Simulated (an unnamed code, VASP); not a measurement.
Two plane-wave programs on NaSe3

Contents of INCAR:

```
PREC     = Accurate       # precision mode
ENCUT    = 600            # plane-wave cutoff, eV
EDIFF    = 1E-6           # SCF threshold, eV
ISMEAR   = 0              # smearing method
SIGMA    = 0.1            # smearing width, eV
LREAL    = F              # projectors in reciprocal space
LASPH    = T              # aspherical terms in the spheres
NELM     = 60             # most SCF steps
ALGO     = Normal         # electronic algorithm
ISIF     = 3              # what is computed and relaxed
LWAVE    = F              # write WAVECAR
LCHARG   = F              # write CHGCAR
GGA      = PE             # functional
IBRION   = 2              # ionic algorithm
NSW      = 100            # ionic steps
EDIFFG   = -0.01          # ionic threshold
```

File KPOINTS:

```
Automatic mesh
0
Gamma
  6 6 6
```

POSCAR

```
NaSe3
1.0
    4.5219096399      2.6107257479      2.7791120253
   -4.5219096399      2.6107257479      2.7791120253
    0.0000000000     -5.2214514957      2.7791120253
Na Se
2 6
Direct
    0.5000000000      0.5000000000      0.5000000000
    0.0000000000      0.0000000000      0.0000000000
    0.7509739529      0.2500000000      0.7490260471
    0.7490260471      0.7509739529      0.2500000000
    0.2500000000      0.7490260471      0.7509739529
    0.2490260471      0.7500000000      0.2509739529
    0.2509739529      0.2490260471      0.7500000000
    0.7500000000      0.2509739529      0.2490260471
```

Input for the unnamed code:

```yaml
crystal:
  lattice:
    - [4.5219096399, 2.6107257479, 2.7791120253]
    - [-4.5219096399, 2.6107257479, 2.7791120253]
    - [0.0, -5.2214514957, 2.7791120253]
  atoms:
    - { symbol: Na, position: [0.5, 0.5, 0.5] }
    - { symbol: Na, position: [0.0, 0.0, 0.0] }
    - { symbol: Se, position: [0.7509739529, 0.25, 0.7490260471] }
    - { symbol: Se, position: [0.7490260471, 0.7509739529, 0.25] }
    - { symbol: Se, position: [0.25, 0.7490260471, 0.7509739529] }
    - { symbol: Se, position: [0.2490260471, 0.75, 0.2509739529] }
    - { symbol: Se, position: [0.2509739529, 0.2490260471, 0.75] }
    - { symbol: Se, position: [0.75, 0.2509739529, 0.2490260471] }
basis:
  ecutwfc: 420
kpoints:
  mp_grid: { grid: [6, 6, 6] }
hamiltonian:
  xc: pbe
scf:
  occupations: { method: gaussian, width: 0.1 }
output:
  forces: true
  stress: true
  eigenvalues: true
relax:
  adjacent_minimum: "off"
  f_tol: 0.01
  max_steps: 80
  cell: { stress_tol: 0.05 }
```

Alike in both runs: task relaxation of cell and atoms; functional PBE; k mesh 6 × 6 × 6; occupations gaussian, width 0.1 eV; no spin polarisation.

```csv
,VASP,unnamed code
version,VASP 6.6.1,unnamed code
potentials or method,"VASP PAW PBE potentials, release 64 (Na_pv, Se)","scalar-relativistic, plane waves, PAW"
plane-wave cutoff (eV),600,420
valence electrons in the cell,50,114
```

The unnamed code gave:

| Item | Value |
| --- | --- |
| gap on the k mesh at the Fermi level, each at its own relaxed structure (eV) | none |
| relaxed volume (Å³/atom) | 24.61 |
| relaxed length of the cell vector where the two differ most in proportion (Å) | 5.915 |

Problem. Estimate VASP's values.

Solution. gap on the k mesh at the Fermi level, each at its own relaxed structure (eV): none; relaxed volume (Å³/atom): 24.65; relaxed length of the cell vector where the two differ most in proportion (Å): 5.918.

A gap of «none» marks a metal or a gap that the smearing closes. VASP's potentials hold 50 valence electrons a cell and the unnamed code's 114, so a difference there can come from the potentials and not from the codes.

Noted on VASP's run: too few bands were computed for a metal, which touches its energy and stress.

Cost of the runs:

|  | unnamed code | VASP |
| --- | --- | --- |
| wall time | 40 s | not given |
| run on | 1 thread | 1 core |
| processor | Intel Xeon at 2.7 GHz | Intel Xeon 6975P-C (Granite Rapids) |
| launch command | `dft run input.yaml --threads 1 --pin off --max-ram 2560MiB --backend cpu --events-out ev --progress --plain --runs-dir out` | `mpirun -np 1 vasp_std > vasp.out` |

Each run was timed once on a shared host, so it is rough. The unnamed code's time covers its whole relaxation, of 2 steps. The unnamed code was a development build. These times show the scale of the cost.
